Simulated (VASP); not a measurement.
A run of VASP 6.6.1 is set up as follows.

The input INCAR:

```
SYSTEM = HgS
ALGO = Normal
EDIFF = 1E-6
ENCUT = 500
GGA = PE
GGA_COMPAT = .FALSE.
ISIF = 2
ISMEAR = 0
LASPH = .TRUE.
LCHARG = .FALSE.
LREAL = .FALSE.
LWAVE = .FALSE.
NBANDS = 36
NELM = 120
PREC = Accurate
SIGMA = 0.01
```

KPOINTS

```
k-points
0
G
  5 5 2
  0 0 0
```

POSCAR

```
HgS
1.0
    4.0699608344      0.0000000000      0.0000000000
   -2.0349804172      3.5246891818      0.0000000000
    0.0000000000      0.0000000000      9.3240888019
Hg S
3 3
Direct
    0.7198000000      0.0000000000      0.6666666667
    0.0000000000      0.7198000000      0.3333333333
    0.2802000000      0.2802000000      0.0000000000
    0.4889000000      0.0000000000      0.1666666667
    0.0000000000      0.4889000000      0.8333333333
    0.5111000000      0.5111000000      0.5000000000
```

Potentials or basis: VASP PAW PBE potentials, release 64 (Hg, S).

Launch:

```console
$ cat potpaw_PBE.64/Hg/POTCAR potpaw_PBE.64/S/POTCAR > POTCAR
$ mpirun -np 1 vasp_std > vasp.out
```

**Question.** Predict the pressure.

**Answer.** 9.5 GPa.

**Question.** Estimate the largest force.

**Answer.** 0.958 eV/Å.

**Question.** Predict the band gap on the k mesh.

**Answer.** 1.64 eV (least direct gap 1.65 eV).

Forces on the atoms (eV/Å):
```
Hg  -0.050  0.000  0.000
Hg   0.025 -0.043  0.000
Hg   0.025  0.043  0.000
S    0.958  0.000  0.000
S   -0.479  0.830  0.000
S   -0.479 -0.830  0.000
```

Caveat: the cell stands under pressure; spin-orbit coupling is left out, which moves the levels of the heavy elements; an odd mesh through Γ misses points on the zone boundary, where band edges can lie. As with any semilocal functional, this PBE gap is likely too small.

Timing: the PBE single point behind this (6 atoms in its input) took 39 s of wall time on one MPI rank of Intel Xeon Platinum 8124M (Skylake/Cascade Lake). The host was shared with other jobs.
